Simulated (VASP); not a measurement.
Hf7O16 (a cell with a defect): single point with PBE

System: Hf7O16 (a cell with a defect).

```
Hf O
1.0
    -0.89291    5.21249    5.27760
     4.26871    0.00000    5.27256
     5.16162    5.21249   -0.00503
Hf O
7 16
Direct
  0.44641 0.25123 0.03805
  0.93575 0.77995 0.51303
  0.01210 0.77764 0.94202
  0.57156 0.51089 0.51641
  0.09583 0.22302 0.49019
  0.54600 0.74637 0.94751
  0.97439 0.23253 0.06279
  0.12213 0.84746 0.61121
  0.65817 0.35179 0.05435
  0.09645 0.41926 0.14069
  0.62572 0.89680 0.64326
  0.34506 0.64726 0.91029
  0.85856 0.18643 0.40325
  0.39124 0.07480 0.34609
  0.91038 0.58098 0.85534
  0.28798 0.00498 0.06606
  0.80642 0.50508 0.56589
  0.06165 0.11533 0.80793
  0.61464 0.63871 0.22364
  0.18144 0.49035 0.45011
  0.70624 0.99182 0.93145
  0.40456 0.34070 0.74566
  0.93348 0.89201 0.20128
```

```
Program                : VASP 6.6.1
Task                   : single point
Functional             : PBE
Potentials or basis    : VASP PAW PBE potentials, release 64 (Hf_pv, O)
Cutoff                 : 520 eV
k mesh                 : 2 × 2 × 2, shifted
Occupations            : fermi-dirac, width 0.01 eV
Spin                   : no spin polarisation
Dipole correction      : no
Charge                 : -4
Further INCAR settings : ALGO = Normal; EDIFF = 1e-06; NBANDS = 100; NELECT = 170.0
```

- Largest force: 0.346 eV/Å

Forces on the atoms (eV/Å):
```
Hf   0.004 -0.026  0.105
Hf  -0.103  0.031 -0.329
Hf  -0.024 -0.018  0.228
Hf  -0.145  0.043 -0.005
Hf   0.135  0.048  0.229
Hf  -0.015 -0.057 -0.092
Hf  -0.035  0.011 -0.078
O   -0.046 -0.105  0.078
O   -0.136 -0.117  0.118
O   -0.073 -0.002 -0.108
O   -0.043  0.127  0.013
O    0.167  0.156 -0.085
O    0.199  0.066 -0.053
O   -0.005 -0.076  0.021
O    0.137  0.065  0.106
O    0.042  0.020  0.150
O   -0.101 -0.001  0.082
O   -0.049 -0.180 -0.267
O    0.140 -0.096 -0.131
O    0.028 -0.115 -0.110
O   -0.050 -0.008 -0.153
O   -0.008  0.089  0.061
O   -0.017  0.145  0.221
```

Levels at points of the mesh, in eV from the Fermi level:
```tsv
k point	band 82	band 83	band 84	band 85	band 86	band 87	band 88	band 89
(0.25, 0.25, 0.25)	-0.63	-0.61	-0.50	-0.32	3.65	3.90	4.18	4.44
```

It took 10 min on 1 thread of Oxide Virtual Turin-like Processor (shared host), peak memory 0.45 GiB.

Caveat: the k points lie up to 0.55 Å⁻¹ apart; the cell carries a net charge on a neutralising background, which shifts energy and pressure; the cell is charged against a uniform background, so pressure and absolute levels hang on convention; spin-orbit coupling is left out, which moves the levels of the heavy elements.
